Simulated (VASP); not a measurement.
A run of VASP 6.6.1:

Contents of INCAR:

```
PREC = Accurate
ENCUT = 500
EDIFF = 1E-6
ISMEAR = 0
SIGMA = 0.01
LREAL = False
LASPH = True
NELM = 120
ALGO = Normal
ISIF = 2
LWAVE = False
LCHARG = True
GGA = PS
LELF = True
LVHAR = True
NBANDS = 16
GGA_COMPAT = False
```

KPOINTS

```
Automatic mesh
0
Gamma
  10 10 10
```

The input POSCAR:

```
GaAs
1.0
    0.0000000000      2.8167036907      2.8719610842
    2.8167036907      0.0000000000      2.8719610842
    2.8167036907      2.8167036907      0.0000000000
Ga As
1 1
Direct
    0.0000000000      0.0000000000      0.0000000000
    0.2500000000      0.2500000000      0.2500000000
```

Potentials or basis: VASP PAW PBE potentials, release 64 (Ga_d, As).

Launch:

```bash
$ cat potpaw_PBE.64/Ga_d/POTCAR potpaw_PBE.64/As/POTCAR > POTCAR
$ mpirun -np 1 vasp_std > vasp.out
```

Hardware: 1 thread of Intel Xeon 8259CL, with other jobs on the host.

Problem. Estimate the wall time of this run.

Solution. Wall time 86 s on 1 thread of Intel Xeon 8259CL (shared host), peak memory 0.22 GiB. Counts: scf iterations 12, k points 102.
